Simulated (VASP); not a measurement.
# GaP (F-43m) in VASP: elastic constants with PBE

Aim: the elastic constants of GaP with PBE.

All numbers are computed with VASP 6.6.1; they aren't measurements. Logs are shortened: lines on timing, memory, paths and dates and some standing lists are left out, and cuts for length are marked.

## Step 1: The cell of the first run

The structure is cubic, space group F-43m (No. 216). Conventional cell: a = 5.506 Å, b = 5.506 Å, c = 5.506 Å, α = 90.00°, β = 90.00°, γ = 90.00°. Ga (site symmetry -43m) has 4 P at 2.38 Å within 3.1 Å. P (site symmetry -43m) has 4 Ga at 2.38 Å within 3.1 Å.

## Step 2: Elastic constants, PBE

Input file INCAR:

```
PREC = Accurate
ENCUT = 600
EDIFF = 1E-8
ISMEAR = 0
SIGMA = 0.01
LREAL = F
LASPH = T
NELM = 100
ALGO = Normal
ISIF = 3
LWAVE = F
LCHARG = F
GGA = PE
NBANDS = 16
IBRION = 6
NFREE = 2
POTIM = 0.015
NSW = 1
```

Input file KPOINTS:

```
regular mesh
0
Gamma
  8 8 8
```

Input file POSCAR:

```
GaP
1.0
    0.0000000000      2.7530369347      2.7530369347
    2.7530369347      0.0000000000      2.7530369347
    2.7530369347      2.7530369347      0.0000000000
Ga P
1 1
Direct
    0.0000000000      0.0000000000      0.0000000000
    0.2500000000      0.2500000000      0.2500000000
```

Potentials or basis: VASP PAW PBE potentials, release 64 (Ga_d, P).

Started as:

```console
$ cat potpaw_PBE.64/Ga_d/POTCAR potpaw_PBE.64/P/POTCAR > POTCAR
$ mpirun -np 1 vasp_std > vasp.out
```

OUTCAR:

```text
PREC = Accurate
   ENCUT = 600
   EDIFF = 1E-8
   ISMEAR = 0
   LREAL = F
   LASPH = T
   NELM = 100
   ISIF = 3
   GGA = PE
   IBRION = 6
   NFREE = 2
   POTIM = 0.015
   NSW = 1

 ion  position               nearest neighbor table
   1  0.000  0.000  0.000-   2 2.38   2 2.38   2 2.38   2 2.38
   2  0.250  0.250  0.250-   1 2.38   1 2.38   1 2.38   1 2.38

  LATTYP: Found a face centered cubic cell.
 ALAT       =     5.5060738694

  Lattice vectors:

 A1 = (   0.0000000000,   2.7530369347,   2.7530369347)
 A2 = (   2.7530369347,   0.0000000000,   2.7530369347)
 A3 = (   2.7530369347,   2.7530369347,   0.0000000000)

Analysis of symmetry for initial positions (statically):
=====================================================================
 Subroutine PRICEL returns:
 Original cell was already a primitive cell.

 Routine SETGRP: Setting up the symmetry group for a
 face centered cubic supercell.

 Subroutine GETGRP returns: Found 24 space group operations
 (whereof 24 operations were pure point group operations)
 out of a pool of 48 trial point group operations.

The static configuration has the point symmetry T_d .

Analysis of symmetry for dynamics (positions and initial velocities):
=====================================================================
 Subroutine PRICEL returns:
 Original cell was already a primitive cell.

 Routine SETGRP: Setting up the symmetry group for a
 face centered cubic supercell.

 Subroutine GETGRP returns: Found 24 space group operations
 (whereof 24 operations were pure point group operations)
 out of a pool of 48 trial point group operations.

The dynamic configuration has the point symmetry T_d .

 Subroutine INISYM returns: Found 24 space group operations
 (whereof 24 operations are pure point group operations),
 and found     1 'primitive' translations

----------------------------------------------------------------------------------------

                                     Primitive cell

  volume of cell :      41.7317

  direct lattice vectors                    reciprocal lattice vectors
     0.000000000  2.753036935  2.753036935    -0.181617614  0.181617614  0.181617614
     2.753036935  0.000000000  2.753036935     0.181617614 -0.181617614  0.181617614
     2.753036935  2.753036935  0.000000000     0.181617614  0.181617614 -0.181617614

  length of vectors
     3.893382171  3.893382171  3.893382171     0.314570935  0.314570935  0.314570935

  position of ions in fractional coordinates (direct lattice)
     0.000000000  0.000000000  0.000000000
     0.250000000  0.250000000  0.250000000

  ion indices of the primitive-cell ions
   primitive index   ion index
                 1           1
                 2           2

----------------------------------------------------------------------------------------

 KPOINTS: regular mesh

Automatic generation of k-mesh.
 Grid dimensions read from file:
 generate k-points for:    8    8    8

 Generating k-lattice:

  Cartesian coordinates                     Fractional coordinates (reciprocal lattice)
    -0.022702202  0.022702202  0.022702202     0.125000000  0.000000000  0.000000000
     0.022702202 -0.022702202  0.022702202     0.000000000  0.125000000  0.000000000
     0.022702202  0.022702202 -0.022702202     0.000000000  0.000000000  0.125000000

[... 102 lines left out ...]
  ---------------------------------------------------
  free energy    TOTEN  =        -9.12547965 eV

  energy without entropy =       -9.12547965  energy(sigma->0) =       -9.12547965

------------------------ aborting loop because EDIFF is reached ----------------------------------------

  FORCE on cell =-STRESS in cart. coord.  units (eV):
  Direction    XX          YY          ZZ          XY          YZ          ZX
  --------------------------------------------------------------------------------------
  -------------------------------------------------------------------------------------
  Total       -0.0064617     -0.0064617     -0.0064617      0.0000000      0.0000000      0.0000000
  in kB       -0.2480793     -0.2480793     -0.2480793      0.0000000      0.0000000      0.0000000
  external PRESSURE =      -0.2480793 kB  Pullay stress =       0.0000000 kB
[... 89 lines left out ...]
  FREE ENERGIE OF THE ION-ELECTRON SYSTEM (eV)
  ---------------------------------------------------
  free  energy   TOTEN  =        -9.1218910399 eV

  energy  without entropy=       -9.1218910399  energy(sigma->0) =       -9.12189104

[... ionic steps 4 to 14 ...]

--------------------------------------- Ionic step       15  -------------------------------------------

 number of electron      17.9999996 magnetization

------------------------ aborting loop because EDIFF is reached ----------------------------------------
[... 67 lines left out ...]
--------------------------------------- Ionic step       17  -------------------------------------------

 number of electron      17.9999991 magnetization

 Free energy of the ion-electron system (eV)
  ---------------------------------------------------
  ext. energy  EPLUGINS =         0.00000000
  ---------------------------------------------------
  free energy    TOTEN  =        -9.12443342 eV

  energy without entropy =       -9.12443342  energy(sigma->0) =       -9.12443342

 E-fermi :   4.4976     XC(G=0):  -9.6948

 val. band max:        4.3905410637   @ k =   0.0000   0.0000   0.0000
 cond. band min:       5.9091580145   @ k =   0.0000   0.5000   0.0000
 fundamental gap:      1.5186169508
 Fermi energy:         4.4976132267

 k-point     1 :       0.0000    0.0000    0.0000
  band No.  band energies     occupation
      1     -10.1592      2.00000
      2     -10.1578      2.00000
      3     -10.1560      2.00000
      4     -10.0669      2.00000
      5     -10.0669      2.00000
      6      -7.9202      2.00000
[... 433 lines left out ...]
      3     -10.1180      2.00000
      4     -10.0713      2.00000
      5     -10.0603      2.00000
      6      -5.5541      2.00000
[... 8 lines left out ...]
     15      16.2466      0.00000
     16      16.6714      0.00000

 [... further k-points ...]

------------------------ aborting loop because EDIFF is reached ----------------------------------------

  FORCE on cell =-STRESS in cart. coord.  units (eV):
  Direction    XX          YY          ZZ          XY          YZ          ZX
  --------------------------------------------------------------------------------------
  -------------------------------------------------------------------------------------
  Total       -0.0066541     -0.0044737     -0.0044737      0.0000000      0.0987206      0.0000000
  in kB       -0.2554656     -0.1717562     -0.1717562      0.0000000      3.7901149      0.0000000
  external PRESSURE =      -0.1996593 kB  Pullay stress =       0.0000000 kB
[... 17 lines left out ...]
  FREE ENERGIE OF THE ION-ELECTRON SYSTEM (eV)
  ---------------------------------------------------
  free  energy   TOTEN  =        -9.1244334227 eV

  energy  without entropy=       -9.1244334227  energy(sigma->0) =       -9.12443342

 INTERNAL STRAIN TENSORS FROM STRAINED CELLS
 ============================================

 INTERNAL STRAIN TENSOR FOR ION    1 for displacements in x,y,z  (eV/Angst):
          X           Y           Z          XY          YZ          ZX
  --------------------------------------------------------------------------------
  x     0.00000     0.00000     0.00000    -0.00000     6.58252     0.00000
  y     0.00000     0.00000    -0.00000     0.00000     0.00000     6.58293
  z    -0.00000     0.00000     0.00000     6.58248    -0.00000     0.00000

 INTERNAL STRAIN TENSORS FROM DISPLACED ATOMS
 ============================================

 INTERNAL STRAIN TENSOR FOR ION    1 for displacements in x,y,z  (eV/Angst):
          X           Y           Z          XY          YZ          ZX
  --------------------------------------------------------------------------------
  x     0.00000     0.00000     0.00000     0.00000     6.58426     0.00000
  y    -0.00000     0.00000    -0.00000     0.00000     0.00000     6.58426
  z     0.00000     0.00000     0.00000     6.58426     0.00000     0.00000

 INTERNAL STRAIN TENSOR FOR ION    2 for displacements in x,y,z  (eV/Angst):
          X           Y           Z          XY          YZ          ZX
  --------------------------------------------------------------------------------
  x     0.00000     0.00000     0.00000     0.00000    -6.58215     0.00000
  y     0.00000     0.00000     0.00000     0.00000     0.00000    -6.58215
  z     0.00000     0.00000     0.00000    -6.58215     0.00000     0.00000

 Eigenvectors and eigenvalues of the dynamical matrix
 ----------------------------------------------------

   1 f  =   10.292662 THz    64.670703 2PiTHz  343.326249 cm-1    42.567011 meV
             X         Y         Z           dx          dy          dz
      0.000000  0.000000  0.000000     0.000000    0.554237    0.000000
      1.376518  1.376518  1.376518     0.000000   -0.832359    0.000000
[... 21 lines left out ...]
   6 f/i=    0.004654 THz     0.029243 2PiTHz    0.155245 cm-1     0.019248 meV
             X         Y         Z           dx          dy          dz
      0.000000  0.000000  0.000000     0.000000    0.000000    0.832359
      1.376518  1.376518  1.376518     0.000000    0.000000    0.554237

--------------------------------------------------------------------------------------------------------

 ELASTIC MODULI CONTR FROM IONIC RELAXATION (kBar)
 Direction    XX          YY          ZZ          XY          YZ          ZX
 --------------------------------------------------------------------------------
 XX          -0.0000     -0.0000     -0.0000      0.0000      0.0000      0.0000
 YY          -0.0000     -0.0000     -0.0000      0.0000      0.0000      0.0000
 ZZ          -0.0000     -0.0000     -0.0000      0.0000      0.0000      0.0000
 XY           0.0000      0.0000      0.0000   -179.0490      0.0000      0.0000
 YZ           0.0000      0.0000      0.0000      0.0000   -179.0490      0.0000
 ZX           0.0000      0.0000      0.0000      0.0000      0.0000   -179.0490
 --------------------------------------------------------------------------------

 TOTAL ELASTIC MODULI (kBar)
 Direction    XX          YY          ZZ          XY          YZ          ZX
 --------------------------------------------------------------------------------
 XX        1247.6073    518.7020    518.7020     -0.0000      0.0000      0.0000
 YY         518.7020   1247.6073    518.7020      0.0000      0.0000     -0.0000
 ZZ         518.7020    518.7020   1247.6073     -0.0000      0.0000      0.0000
 XY          -0.0000      0.0000     -0.0000    644.6011      0.0000      0.0000
 YZ           0.0000      0.0000      0.0000      0.0000    644.6011      0.0000
 ZX           0.0000     -0.0000      0.0000      0.0000      0.0000    644.6011
 --------------------------------------------------------------------------------
```

Run time: 10 min. Hardware: 1 thread of Intel Xeon Platinum 8488C (Sapphire Rapids), shared host; peak memory 0.34 GiB.

Results:

```yaml
Elastic_constants_C11_C12_C44: 125, 52, 64 GPa
Voigt_bulk_modulus: 76 GPa
Highest_phonon_frequency_at_Γ_LO-TO_splitting_left_out: 343 cm⁻¹
```

Phonon frequencies in cm⁻¹ (negative: imaginary):
| q point | frequencies |
| --- | --- |
| (0.000, 0.000, 0.000) | 0 0 0 343 343 343 |

Elastic tensor in Voigt notation (GPa, in the Cartesian axes of the cell as first typed):
```
125  52  52   0   0   0
 52 125  52   0   0   0
 52  52 125   0   0   0
  0   0   0  64   0   0
  0   0   0   0  64   0
  0   0   0   0   0  64
```

Clamped-ion elastic tensor (GPa):
```
125  52  52   0   0   0
 52 125  52   0   0   0
 52  52 125   0   0   0
  0   0   0  82   0   0
  0   0   0   0  82   0
  0   0   0   0   0  82
```
